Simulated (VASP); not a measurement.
# Sc (Im-3m) in VASP: notebook, part 2 of 2

VASP 6.6.1. Earlier steps stand in the parts before.

### Step 3. Single point, PBEsol

This run uses another cell than the first one, of 18.19 Å³/atom, 0.762 times its volume.

The input, INCAR:

```
PREC = Accurate ; ENCUT = 520
EDIFF = 1E-6 ; ISMEAR = 0
SIGMA = 0.1 ; LREAL = False
LASPH = True ; NELM = 100
ALGO = Normal ; ISIF = 2
LWAVE = False ; LCHARG = False
GGA = PS ; NBANDS = 12
```

The input, KPOINTS:

```
regular mesh
0
Gamma
  8 8 8
```

The input, POSCAR:

```
Sc
1.0
   -1.6566435120      1.6566435120      1.6566435120
    1.6566435120     -1.6566435120      1.6566435120
    1.6566435120      1.6566435120     -1.6566435120
Sc
1
Direct
    0.0000000000      0.0000000000      0.0000000000
```

Potentials or basis: VASP PAW PBE potentials, release 64 (Sc_sv).

On the command line:

```bash
> cat potpaw_PBE.64/Sc_sv/POTCAR > POTCAR
> mpirun -np 1 vasp_std > vasp.out
```

OUTCAR:

```text
PREC = Accurate
   ENCUT = 520
   EDIFF = 1E-6
   ISMEAR = 0
   LREAL = False
   LASPH = True
   NELM = 100
   ISIF = 2
   GGA = PS

 ion  position               nearest neighbor table
   1  0.000  0.000  0.000-

  LATTYP: Found a body centered cubic cell.
 ALAT       =     3.3132870240

  Lattice vectors:

 A1 = (  -1.6566435120,   1.6566435120,   1.6566435120)
 A2 = (   1.6566435120,  -1.6566435120,   1.6566435120)
 A3 = (   1.6566435120,   1.6566435120,  -1.6566435120)

Analysis of symmetry for initial positions (statically):
=====================================================================
 Subroutine PRICEL returns:
 Original cell was already a primitive cell.

 Routine SETGRP: Setting up the symmetry group for a
 body centered cubic supercell.

 Subroutine GETGRP returns: Found 48 space group operations
 (whereof 48 operations were pure point group operations)
 out of a pool of 48 trial point group operations.

The static configuration has the point symmetry O_h .

Analysis of symmetry for dynamics (positions and initial velocities):
=====================================================================
 Subroutine PRICEL returns:
 Original cell was already a primitive cell.

 Routine SETGRP: Setting up the symmetry group for a
 body centered cubic supercell.

 Subroutine GETGRP returns: Found 48 space group operations
 (whereof 48 operations were pure point group operations)
 out of a pool of 48 trial point group operations.

The dynamic configuration has the point symmetry O_h .

 Subroutine INISYM returns: Found 48 space group operations
 (whereof 48 operations are pure point group operations),
 and found     1 'primitive' translations

----------------------------------------------------------------------------------------

                                     Primitive cell

  volume of cell :      18.1864

[... 107 lines left out ...]
  volume/ion in A,a.u.               =      18.19       122.73
  Fermi-wavevector in a.u.,A,eV,Ry     =   1.384491  2.616308 26.079839  1.916814
  Thomas-Fermi vector in A             =   2.508990
   LORBIT       =      0    0 simple, 1 ext, 2 COOP (PROOUT), +10 PAW based schemes
   GGA     = PS    functional components
   LHFCALC =     F    Hartree Fock is set to
   AEXX    =    0.0000 exact exchange contribution
   IVDW    =     0    specifies the selected vdW correction
   LEPSILON=     F    determine dielectric tensor
   LRPA    =     F    only Hartree local field effects (RPA)
 non-spin polarized calculation
 Gauss-broadening in eV      SIGMA  =   0.10
  energy-cutoff  :      520.00
  volume of cell :       18.19
 maximum number of plane-waves:       496
 NGX is ok and might be reduce to    24
   NGX = 11   NGY = 11   NGZ = 11

 number of electron      11.0000003 magnetization

 Free energy of the ion-electron system (eV)
  ---------------------------------------------------
  ext. energy  EPLUGINS =         0.00000000
  ---------------------------------------------------
  free energy    TOTEN  =        -6.15961173 eV

  energy without entropy =       -6.14914024  energy(sigma->0) =       -6.15437598

 E-fermi :   5.7073     XC(G=0): -11.3111

 val. band max:        5.6615673097   @ k =   0.2500   0.1250   0.1250
 cond. band min:       5.7307382826   @ k =   0.2500   0.2500   0.1250
 fundamental gap:      0.0691709729
 Fermi energy:         5.7073249922

 k-point     1 :       0.0000    0.0000    0.0000
  band No.  band energies     occupation
      1     -42.9659      2.00000
      2     -21.1385      2.00000
      3     -21.1385      2.00000
      4     -21.1385      2.00000
      5       0.0033      2.00000
      6       7.5105      0.00000
      7       7.5105      0.00000
      8       7.5105      0.00000
      9       9.5617      0.00000
     10       9.5617      0.00000
     11      21.9069      0.00000
     12      21.9069      0.00000
[... 331 lines left out ...]
 k-point    24 :      -0.3750    0.3750    0.2500
  band No.  band energies     occupation
      1     -42.6928      2.00000
      2     -21.9226      2.00000
      3     -21.6059      2.00000
      4     -21.5181      2.00000
      5       4.1752      2.00000
      6       5.0935      2.00000
      7       7.7779      0.00000
      8       8.3241      0.00000
      9      10.4379      0.00000
     10      11.1918      0.00000
     11      17.7057      0.00000
     12      19.3197      0.00000

 [... further k-points ...]
[... 5 lines left out ...]
  --------------------------------------------------------------------------------------
  -------------------------------------------------------------------------------------
  Total        2.5853824      2.5853824      2.5853824     -0.0000000     -0.0000000      0.0000000
  in kB      227.7656316    227.7656316    227.7656316     -0.0000000     -0.0000000      0.0000000
  external PRESSURE =     227.7656316 kB  Pullay stress =       0.0000000 kB

 VOLUME and BASIS-vectors are now :
 -----------------------------------------------------------------------------
  energy-cutoff  :      520.00
  volume of cell :       18.19
      direct lattice vectors                 reciprocal lattice vectors
    -1.656643512  1.656643512  1.656643512     0.000000000  0.301815084  0.301815084
     1.656643512 -1.656643512  1.656643512     0.301815084  0.000000000  0.301815084
     1.656643512  1.656643512 -1.656643512     0.301815084  0.301815084  0.000000000

 POSITION                                       TOTAL-FORCE (eV/Angst)
 -----------------------------------------------------------------------------------
      0.00000      0.00000      0.00000         0.000000      0.000000      0.000000
 -----------------------------------------------------------------------------------
    total drift:                               -0.000000      0.000000      0.000000

  FREE ENERGIE OF THE ION-ELECTRON SYSTEM (eV)
  ---------------------------------------------------
  free  energy   TOTEN  =        -6.1596117257 eV

  energy  without entropy=       -6.1491402352  energy(sigma->0) =       -6.15437598
```

OSZICAR:

```text
N       E                     dE             d eps       ncg     rms          rms(c)
DAV:   1     0.690115508517E+02    0.69012E+02   -0.52892E+03   696   0.957E+02
DAV:   2    -0.546689892676E+01   -0.74478E+02   -0.72611E+02   696   0.278E+02
DAV:   3    -0.668619616690E+01   -0.12193E+01   -0.11982E+01   880   0.490E+01
DAV:   4    -0.670253914308E+01   -0.16343E-01   -0.16337E-01   880   0.448E+00
DAV:   5    -0.670275359252E+01   -0.21445E-03   -0.21445E-03   900   0.496E-01    0.803E+00
DAV:   6    -0.623801040412E+01    0.46474E+00   -0.63320E-01   976   0.125E+01    0.281E+00
DAV:   7    -0.616456957280E+01    0.73441E-01   -0.14548E-01  1028   0.586E+00    0.468E-01
DAV:   8    -0.615968225821E+01    0.48873E-02   -0.64326E-03   756   0.111E+00    0.100E-01
DAV:   9    -0.615960819497E+01    0.74063E-04   -0.33496E-04   976   0.304E-01    0.143E-02
DAV:  10    -0.615961106896E+01   -0.28740E-05   -0.76092E-06   856   0.286E-02    0.310E-03
DAV:  11    -0.615961172569E+01   -0.65673E-06   -0.18910E-07   412   0.635E-03
   1 F= -.61596117E+01 E0= -.61543760E+01  d E =-.104715E-01
```

Run time: 7.9 s. Hardware: 1 thread of Intel Xeon Platinum 8259CL at 2.50GHz (Skylake/Cascade Lake), shared host; peak memory 0.14 GiB.

Results:

- Free energy: -6.1596 eV
- Pressure: 22.8 GPa

Caveat: the PAW data sets were made with another functional, which shifts forces and pressure a little.

### Step 4. Single point, PBEsol

The input, INCAR:

```
PREC     = Accurate       # precision mode
ENCUT    = 520            # plane-wave cutoff, eV
EDIFF    = 1E-7           # SCF threshold, eV
ISMEAR   = 0              # smearing method
SIGMA    = 0.1            # smearing width, eV
LREAL    = F              # projectors in reciprocal space
LASPH    = T              # aspherical terms in the spheres
NELM     = 100            # most SCF steps
ALGO     = Normal         # electronic algorithm
ISIF     = 2              # what is computed and relaxed
LWAVE    = F              # write WAVECAR
LCHARG   = F              # write CHGCAR
GGA      = PS             # functional
NBANDS   = 12             # bands
```

The input, KPOINTS:

```
Automatic mesh
0
Gamma
  8 8 8
```

The input, POSCAR:

```
Sc
1.0
   -1.8135954035      1.8135954035      1.8135954035
    1.8135954035     -1.8135954035      1.8135954035
    1.8135954035      1.8135954035     -1.8135954035
Sc
1
Direct
    0.0000000000      0.0000000000      0.0000000000
```

On the command line:

```bash
> cat potpaw_PBE.64/Sc_sv/POTCAR > POTCAR
> mpirun -np 1 vasp_std > vasp.out
```

Wall time 9.9 s (1 thread of Intel Xeon Platinum 8259CL at 2.50GHz (Skylake/Cascade Lake), shared host); peak memory 0.14 GiB.

Results (log left out):

```
Free energy : -6.5008 eV
Pressure    : -0.1 GPa
```

Levels at points of the mesh, in eV from the Fermi level:
| k point | band 1 | band 2 | band 3 | band 4 | band 5 | band 6 | band 7 | band 8 | band 9 | band 10 |
| --- | --- | --- | --- | --- | --- | --- | --- | --- | --- | --- |
| (0.00, 0.00, 0.00) | -49.29 | -27.76 | -27.76 | -27.76 | -5.31 | 1.48 | 1.48 | 1.48 | 2.98 | 2.98 |
| (0.50, 0.00, 0.00) | -49.21 | -28.21 | -27.91 | -27.77 | -1.85 | 0.25 | 0.52 | 2.94 | 3.30 | 4.33 |
| (0.50, 0.50, 0.50) | -49.16 | -28.07 | -28.07 | -28.07 | -1.29 | -1.29 | 4.03 | 4.03 | 4.03 | 6.36 |

Caveat: the PAW data sets were made with another functional, which shifts forces and pressure a little.

### Step 5. Summary

| task | cell | k mesh | cutoff (eV) | gap on the mesh (eV) | pressure (GPa) |
| --- | --- | --- | --- | --- | --- |
| relaxation of cell and atoms | relaxed from a = 3.141 Å, angles 109.5°, 1 atom | 16 × 16 × 16 | 600 | none | 0.0 |
| single point | a = 2.869 Å, angles 109.5°, 1 atom | 8 × 8 × 8 | 520 | none | 22.8 |
| single point | a = 3.141 Å, angles 109.5°, 1 atom | 8 × 8 × 8 | 520 | none | -0.1 |

Alike in all rows: level PBEsol; potentials or basis VASP PAW PBE potentials, release 64 (Sc_sv); no spin polarisation; smearing gaussian 0.1 eV.

Caveats: the PAW data sets were made with another functional, which shifts forces and pressure a little.

Absolute energies hang on the potentials; compare differences alone.
